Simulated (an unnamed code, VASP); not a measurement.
One calculation of AlGaN2, two programs

INCAR

```
PREC = Accurate ; ENCUT = 600
EDIFF = 1E-6 ; ISMEAR = 0
SIGMA = 0.05 ; LREAL = False
LASPH = True ; NELM = 120
ALGO = Normal ; ISIF = 2
LWAVE = False ; LCHARG = False
GGA = CA ; NBANDS = 21
GGA_COMPAT = False
```

KPOINTS

```
Automatic mesh
0
Gamma
  8 8 6
```

Contents of POSCAR:

```
AlGaN2
1.0
    3.1152864669      0.0000000000      0.0000000000
    0.0000000000      3.1152864669      0.0000000000
    0.0000000000      0.0000000000      4.3843302008
Al Ga N
1 1 2
Direct
    0.5158556879      0.5022535988      0.4782105229
    0.0515683459     -0.0327489457      0.0147364620
    0.3726009653      0.0409836634      0.7215720864
    0.0599750009      0.4895116836      0.2854809287
```

Input for the unnamed code:

```yaml
crystal:
  lattice:
    - [3.1152864669, 0.0, 0.0]
    - [0.0, 3.1152864669, 0.0]
    - [0.0, 0.0, 4.3843302008]
  atoms:
    - { symbol: Al, position: [0.5158556879, 0.5022535988, 0.4782105229] }
    - { symbol: Ga, position: [0.0515683459, -0.0327489457, 0.014736462] }
    - { symbol: "N", position: [0.3726009653, 0.0409836634, 0.7215720864] }
    - { symbol: "N", position: [0.0599750009, 0.4895116836, 0.2854809287] }
basis:
  ecutwfc: 420
kpoints:
  mp_grid: { grid: [8, 8, 6] }
hamiltonian:
  xc: lda
scf:
  occupations: { method: gaussian, width: 0.05 }
output:
  forces: true
  stress: true
  eigenvalues: true
```

Change from the starting cell: all atoms moved at random (sigma 0.15 Å a component).

Alike in both runs: task single point; functional LDA; k mesh 8 × 8 × 6; occupations gaussian, width 0.05 eV; no spin polarisation.

```csv
,VASP,unnamed code
version,VASP 6.6.1,unnamed code
potentials or method,"VASP PAW LDA potentials, release 64 (Al, Ga_d, N), cutoff 600 eV","scalar-relativistic, plane waves, PAW"
valence electrons in the cell,26,26
```

|  | VASP | unnamed code | unnamed code less VASP |
| --- | --- | --- | --- |
| gap on the k mesh at the Fermi level (eV) | 1.51 | 1.50 | -0.004 |
| least direct gap on the mesh (eV) | 1.65 | 1.65 | -0.004 |
| pressure (GPa) | 20.3 | 19.3 | -0.98 |
| traceless stress, the component that is largest in VASP (GPa) | -19.07 | -18.74 | +0.324 |
| rms of the force components (eV/Å) | 3.656 | 3.595 | -0.0609 |

LDA's correlation is that of Perdew and Zunger in VASP and of Perdew and Wang (1992) in the unnamed code. Atom by atom the forces differ by 0.067 eV/Å (rms over components).

Time and hardware:

|  | unnamed code | VASP |
| --- | --- | --- |
| wall time | 12 s | not given |
| run on | 1 thread | 1 core |
| processor | Intel Xeon Platinum 8488C (Sapphire Rapids) | Intel Xeon 6975P-C |
| launch command | `dft run input.yaml --threads 1 --pin off --max-ram 2560MiB --backend cpu --events-out ev --progress --plain --runs-dir out` | `mpirun -np 1 vasp_std > vasp.out` |

Each run was timed once on a host shared with other jobs, which can slow it. A run may also have computed things that aren't shown. The unnamed code was a development build. These times show the scale of the cost.
